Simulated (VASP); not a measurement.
# HfN (I-4m2) in VASP: notebook, part 2 of 2

VASP 6.6.1.

**3. Single point, r2SCAN (strain +0.1500 x Voigt [0, 0, 1, 0, 0, 0])**

POSCAR reads:

```
HfN
1.0
    0.0000000000      2.4548220000      2.8230453000
    2.4548220000      0.0000000000      2.8230453000
    2.4548220000      2.4548220000      0.0000000000
Hf N
1 1
Direct
    0.0000000000      0.0000000000      0.0000000000
    0.7500000000      0.7500000000      0.7500000000
```

INCAR.step1 reads:

```
SYSTEM = HfN
ALGO = Normal
EDIFF = 1E-4
ENCUT = 520
GGA = PE
ISMEAR = 0
LASPH = .True.
LCHARG = .False.
LREAL = .False.
LWAVE = .True.
NBANDS = 14
NELM = 80
PREC = Accurate
SIGMA = 0.15
```

INCAR.step2 reads:

```
SYSTEM = HfN
ALGO = Normal
EDIFF = 1E-6
ENCUT = 520
ISIF = 2
ISMEAR = 0
ISTART = 1
LASPH = .True.
LCHARG = .False.
LMIXTAU = .True.
LREAL = .False.
LWAVE = .False.
METAGGA = R2SCAN
NBANDS = 14
NELM = 80
PREC = Accurate
SIGMA = 0.15
```

KPOINTS reads:

```
k-points
0
Gamma
  16 16 16
  0 0 0
```

Potentials or basis: VASP PAW PBE potentials, release 64 (Hf_pv, N).

On the command line:

```console
$ cat potpaw_PBE.64/Hf_pv/POTCAR potpaw_PBE.64/N/POTCAR > POTCAR
$ cp INCAR.step1 INCAR
$ mpirun -np 1 vasp_std > vasp.out
$ cp INCAR.step2 INCAR
$ mpirun -np 1 vasp_std > vasp.out
```

OUTCAR:

```text
SYSTEM = HfN
   EDIFF = 1E-6
   ENCUT = 520
   ISIF = 2
   ISMEAR = 0
   ISTART = 1
   LASPH = .True.
   LREAL = .False.
   METAGGA = R2SCAN
   NELM = 80
   PREC = Accurate

 ion  position               nearest neighbor table
   1  0.000  0.000  0.000-   2 2.24   2 2.24   2 2.24   2 2.24
   2  0.750  0.750  0.750-   1 2.24   1 2.24   1 2.24   1 2.24

  LATTYP: Found a body centered tetragonal cell.
 ALAT       =     3.4716425656
 C/A-ratio  =     1.6263455967

  Lattice vectors:

 A1 = (  -2.4548220000,   0.0000000000,   2.8230453000)
 A2 = (   2.4548220000,   0.0000000000,   2.8230453000)
 A3 = (   0.0000000000,   2.4548220000,  -2.8230453000)

Analysis of symmetry for initial positions (statically):
=====================================================================
 Subroutine PRICEL returns:
 Original cell was already a primitive cell.

 Routine SETGRP: Setting up the symmetry group for a
 body centered tetragonal supercell.

 Subroutine GETGRP returns: Found  8 space group operations
 (whereof  8 operations were pure point group operations)
 out of a pool of 16 trial point group operations.

The static configuration has the point symmetry D_2d.

Analysis of symmetry for dynamics (positions and initial velocities):
=====================================================================
 Subroutine PRICEL returns:
 Original cell was already a primitive cell.

 Routine SETGRP: Setting up the symmetry group for a
 body centered tetragonal supercell.

 Subroutine GETGRP returns: Found  8 space group operations
 (whereof  8 operations were pure point group operations)
 out of a pool of 16 trial point group operations.

The dynamic configuration has the point symmetry D_2d.

 Subroutine INISYM returns: Found  8 space group operations
 (whereof  8 operations are pure point group operations),
 and found     1 'primitive' translations

----------------------------------------------------------------------------------------

                                     Primitive cell

  volume of cell :      34.0242

  direct lattice vectors                    reciprocal lattice vectors
     0.000000000  2.454822000  2.823045300    -0.203680756  0.203680756  0.177113701
     2.454822000  0.000000000  2.823045300     0.203680756 -0.203680756  0.177113701
     2.454822000  2.454822000  0.000000000     0.203680756  0.203680756 -0.177113701

  length of vectors
     3.741087518  3.741087518  3.471642566     0.338143407  0.338143407  0.338143407

  position of ions in fractional coordinates (direct lattice)
     0.000000000  0.000000000  0.000000000
     0.750000000  0.750000000  0.750000000

  ion indices of the primitive-cell ions
   primitive index   ion index
                 1           1
                 2           2

----------------------------------------------------------------------------------------

 KPOINTS: k-points

Automatic generation of k-mesh.
 Grid dimensions read from file:
 generate k-points for:   16   16   16

 Generating k-lattice:

  Cartesian coordinates                     Fractional coordinates (reciprocal lattice)
    -0.012730047  0.012730047  0.011069606     0.062500000  0.000000000  0.000000000
[... 40 lines left out ...]
 [... further k-points ...]
   k-points           NKPTS =    349   k-points in BZ     NKDIM =    349   number of bands    NBANDS=     14
   number of dos      NEDOS =    301   number of ions     NIONS =      2
   total plane-waves  NPLWV =  21952
   dimension x,y,z NGX =    28 NGY =   28 NGZ =   28
   dimension x,y,z NGXF=    56 NGYF=   56 NGZF=   56
   ions per type =               1   1
   NGX,Y,Z   is equivalent  to a cutoff of  12.44, 12.44, 13.41 a.u.
   NGXF,Y,Z  is equivalent  to a cutoff of  24.89, 24.89, 26.82 a.u.
 SYSTEM =  HfN
   PREC   = accura    normal or accurate (medium, high low for compatibility)
   ISTART =      1    job   : 0-new  1-cont  2-samecut
   ICHARG =      0    charge: 1-file 2-atom 10-const
   ISPIN  =      1    spin polarized calculation?
   LNONCOLLINEAR =      F non collinear calculations
   LSORBIT =      F    spin-orbit coupling
   LASPH  =      T    aspherical Exc in radial PAW
   ENCUT  =  520.0 eV  38.22 Ry    6.18 a.u.   6.96  6.96  6.45*2*pi/ulx,y,z
   NELM   =     80;   NELMIN=  2; NELMDL=  0     # of ELM steps
   EDIFF  = 0.1E-05   stopping-criterion for ELM
   LREAL  =      F    real-space projection
   EDIFFG = 0.1E-04   stopping-criterion for IOM
   NSW    =      0    number of steps for IOM
   IBRION =     -1    ionic relax: 0-MD 1-quasi-New 2-CG
   NFREE  =      0    steps in history (QN), initial steepest desc. (CG)
   ISIF   =      2    stress and relaxation
   ISYM   =      2    0-nonsym 1-usesym 2-fastsym
   POTIM  = 0.5000    time-step for ionic-motion
   TEBEG  =    0.0;   TEEND  =   0.0 temperature during run
   PSTRESS=    0.0 pullay stress
   NELECT =      15.0000    total number of electrons
   NUPDOWN=      -1.0000    fix difference up-down
   EMIN   =  10.00;   EMAX   =-10.00  energy-range for DOS
   EFERMI =   0.00;   METHOD = LEGACY
   ISMEAR =     0;   SIGMA  =   0.15  broadening in eV -4-tet -1-fermi 0-gaus
   EFERMI_NEDOS =   21; number of points for ismear=-14 and -15
   IALGO  =     38    algorithm
   IMIX   =      4    mixing-type and parameters
     AMIX     =   0.40;   BMIX     =  1.00
     AMIX_MAG =   1.60;   BMIX_MAG =  1.00
  volume/ion in A,a.u.               =      17.01       114.80
  Fermi-wavevector in a.u.,A,eV,Ry     =   1.245975  2.354551 21.122412  1.552453
  Thomas-Fermi vector in A             =   2.380173
   LORBIT       =      0    0 simple, 1 ext, 2 COOP (PROOUT), +10 PAW based schemes
   METAGGA = R2SCAN    functional components
   LHFCALC =     F    Hartree Fock is set to
   AEXX    =    0.0000 exact exchange contribution
   IVDW    =     0    specifies the selected vdW correction
   LEPSILON=     F    determine dielectric tensor
   LRPA    =     F    only Hartree local field effects (RPA)
 non-spin polarized calculation
 Gauss-broadening in eV      SIGMA  =   0.15
  energy-cutoff  :      520.00
  volume of cell :       34.02
 maximum number of plane-waves:       933
   NGX = 13   NGY = 13   NGZ = 13

 number of electron      15.0000003 magnetization

 Free energy of the ion-electron system (eV)
  ---------------------------------------------------
  ext. energy  EPLUGINS =         0.00000000
  ---------------------------------------------------
  free energy    TOTEN  =       -57.06187011 eV

  energy without entropy =      -57.05196013  energy(sigma->0) =      -57.05691512

 E-fermi :   4.7714     XC(G=0): -11.2457

 val. band max:        4.7614621108   @ k =  -0.2500   0.0625   0.3125
 cond. band min:       4.7772582948   @ k =   0.3750   0.2500   0.1250
 fundamental gap:      0.0157961840
 Fermi energy:         4.7714132072

 k-point     1 :       0.0000    0.0000    0.0000
  band No.  band energies     occupation
      1     -28.1589      2.00000
      2     -28.1589      2.00000
      3     -28.1118      2.00000
      4     -11.7200      2.00000
      5      -0.5801      2.00000
      6      -0.1136      2.00000
      7      -0.1136      2.00000
      8       3.6065      2.00000
      9       6.2433      0.00000
     10       7.5592      0.00000
     11       9.2475      0.00000
     12      11.2070      0.00000
     13      11.2070      0.00000
     14      15.2268      0.00000
[... 377 lines left out ...]
      1     -28.1930      2.00000
      2     -28.1590      2.00000
      3     -28.1163      2.00000
      4     -11.6299      2.00000
      5      -0.5908      2.00000
      6      -0.3524      2.00000
      7      -0.0481      2.00000
      8       4.1418      2.00000
      9       6.4332      0.00000
     10       7.2428      0.00000
     11       9.3143      0.00000
     12      10.9971      0.00000
     13      11.3384      0.00000
     14      15.2264      0.00000

 [... further k-points ...]

------------------------ aborting loop because EDIFF is reached ----------------------------------------

  FORCE on cell =-STRESS in cart. coord.  units (eV):
  Direction    XX          YY          ZZ          XY          YZ          ZX
  --------------------------------------------------------------------------------------
  -------------------------------------------------------------------------------------
  Total       -3.4288750     -3.4288750     -8.5546667      0.0000000      0.0000000      0.0000000
  in kB     -161.4635076   -161.4635076   -402.8337249      0.0000000      0.0000000      0.0000000
  external PRESSURE =    -241.9202467 kB  Pullay stress =       0.0000000 kB

 VOLUME and BASIS-vectors are now :
 -----------------------------------------------------------------------------
  energy-cutoff  :      520.00
  volume of cell :       34.02
      direct lattice vectors                 reciprocal lattice vectors
     0.000000000  2.454822000  2.823045300    -0.203680756  0.203680756  0.177113701
     2.454822000  0.000000000  2.823045300     0.203680756 -0.203680756  0.177113701
     2.454822000  2.454822000  0.000000000     0.203680756  0.203680756 -0.177113701

 POSITION                                       TOTAL-FORCE (eV/Angst)
 -----------------------------------------------------------------------------------
      0.00000      0.00000      0.00000         0.000000      0.000000      0.000000
      3.68223      3.68223      4.23457        -0.000000     -0.000000     -0.000000
 -----------------------------------------------------------------------------------
    total drift:                                0.000000      0.000000      0.000001

  FREE ENERGIE OF THE ION-ELECTRON SYSTEM (eV)
  ---------------------------------------------------
  free  energy   TOTEN  =       -57.0618701071 eV

  energy  without entropy=      -57.0519601319  energy(sigma->0) =      -57.05691512
```

OUTCAR.step1:

```text
SYSTEM = HfN
   EDIFF = 1E-4
   ENCUT = 520
   GGA = PE
   ISMEAR = 0
   LASPH = .True.
   LREAL = .False.
[... 629 lines left out ...]
      0.00000      0.00000      0.00000         0.000000      0.000000     -0.000000
      3.68223      3.68223      4.23457        -0.000000     -0.000000      0.000000
 -----------------------------------------------------------------------------------
    total drift:                                0.000000      0.000000     -0.000000

  FREE ENERGIE OF THE ION-ELECTRON SYSTEM (eV)
  ---------------------------------------------------
  free  energy   TOTEN  =       -20.6858978321 eV

  energy  without entropy=      -20.6752213355  energy(sigma->0) =      -20.68055958
```

OSZICAR.step1:

```text
N       E                     dE             d eps       ncg     rms          rms(c)
DAV:   1     0.414301407256E+02    0.41430E+02   -0.75925E+03  9772   0.956E+02
DAV:   2    -0.216625179006E+02   -0.63093E+02   -0.58768E+02 13564   0.225E+02
DAV:   3    -0.244614172709E+02   -0.27989E+01   -0.27835E+01 11296   0.390E+01
DAV:   4    -0.244799305577E+02   -0.18513E-01   -0.18511E-01 11800   0.382E+00
DAV:   5    -0.244801426598E+02   -0.21210E-03   -0.21210E-03 11308   0.364E-01    0.407E+01
DAV:   6    -0.209722596529E+02    0.35079E+01   -0.15163E+01 10978   0.246E+01    0.322E+01
DAV:   7    -0.207187523276E+02    0.25351E+00   -0.89847E-01 10180   0.799E+00    0.231E+01
DAV:   8    -0.207078700599E+02    0.10882E-01   -0.30293E-01 12256   0.450E+00    0.921E+00
DAV:   9    -0.206857168485E+02    0.22153E-01   -0.53575E-02 11092   0.178E+00    0.154E+00
DAV:  10    -0.206858962163E+02   -0.17937E-03   -0.16664E-03 11854   0.351E-01    0.686E-02
DAV:  11    -0.206858978321E+02   -0.16158E-05   -0.76962E-05  6796   0.771E-02
   1 F= -.20685898E+02 E0= -.20680560E+02  d E =-.106765E-01
```

Run time: 11 min. Hardware: 1 thread of Intel Xeon Platinum 8375C at 2.90GHz (Ice Lake), shared host; peak memory 0.3 GiB.

What came out:

* Free energy: -57.0619 eV
* Pressure: -24.2 GPa
* Band gap on the k mesh: zero (an odd number of electrons rules out a gap without spin polarisation)

Caveat: the cell differs from its parent crystal (strain +0.1500 x Voigt [0, 0, 1, 0, 0, 0]); the stress differs along the axes, from -40 to -16 GPa; the PAW data sets were made with another functional, which shifts forces and pressure a little; spin-orbit coupling is left out, which moves the levels of the heavy elements; an odd number of electrons without spin polarisation forces a metal; a magnetic or distorted state may lie lower.
